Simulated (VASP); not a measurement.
**Be2C: single point with HSE06**

The system is Be2C.

```
CELL_PARAMETERS angstrom
0.00000 2.14968 2.16081
2.14968 0.00000 2.16081
2.14968 2.14968 0.00000
ATOMIC_POSITIONS crystal
C 0.00000 0.00000 0.00000
Be 0.25000 0.25000 0.25000
Be 0.75000 0.75000 0.75000
```

This cell differs from its parent crystal: epitaxial xy strain -0.5%.

```yaml
Program: VASP 6.6.1
Task: single point
Functional: HSE06
Potentials_or_basis: VASP PAW PBE potentials, release 64 (C, Be)
Cutoff: 520 eV
k_mesh: 8 × 8 × 8
Occupations: gaussian, width 0.01 eV
Spin: no spin polarisation
Dipole_correction: no
Grid_for_exact_exchange_PRECFOCK: Normal
Further_INCAR_settings: ALGO = Normal; EDIFF = 1e-06; NBANDS = 11
Share_of_exact_exchange: 0.25
Screening_parameter: 0.2079 1/Å
```

```yaml
Pressure: 0.2 GPa
Band_gap_on_the_k_mesh: 1.87 eV (least direct gap 5.11 eV)
```

Stress tensor (GPa, compression positive):
```
 1.19  0.00  0.00
 0.00  1.19  0.00
 0.00  0.00 -1.89
```

Levels at points of the mesh, in eV from the valence-band top:
| k point | band 1 | band 2 | band 3 | band 4 | band 5 | band 6 | band 7 | band 8 | band 9 |
| --- | --- | --- | --- | --- | --- | --- | --- | --- | --- |
| (0.00, 0.00, 0.00) | -16.84 | -0.04 | 0.00 | 0.00 | 5.11 | 5.11 | 5.19 | 8.16 | 14.61 |
| (0.50, 0.00, 0.00) | -13.66 | -9.76 | -2.09 | -2.02 | 6.00 | 6.07 | 8.39 | 11.29 | 16.36 |
| (0.50, 0.50, 0.00) | -12.83 | -7.68 | -5.24 | -5.24 | 1.94 | 6.91 | 15.20 | 15.20 | 17.44 |
| (0.50, 0.00, 0.50) | -12.79 | -7.61 | -5.31 | -5.28 | 1.87 | 6.81 | 15.13 | 15.31 | 17.54 |

Wall time 2.1 h on 1 thread of Intel Xeon 8259CL, on a shared host, peak memory 0.23 GiB.

Caveat: the cell differs from its parent crystal (epitaxial xy strain -0.5%); the structure was generated, so it needn't be the stable form of Be2C; the PAW data sets were made with another functional, which shifts forces and pressure a little. A k mesh can miss the band edges.
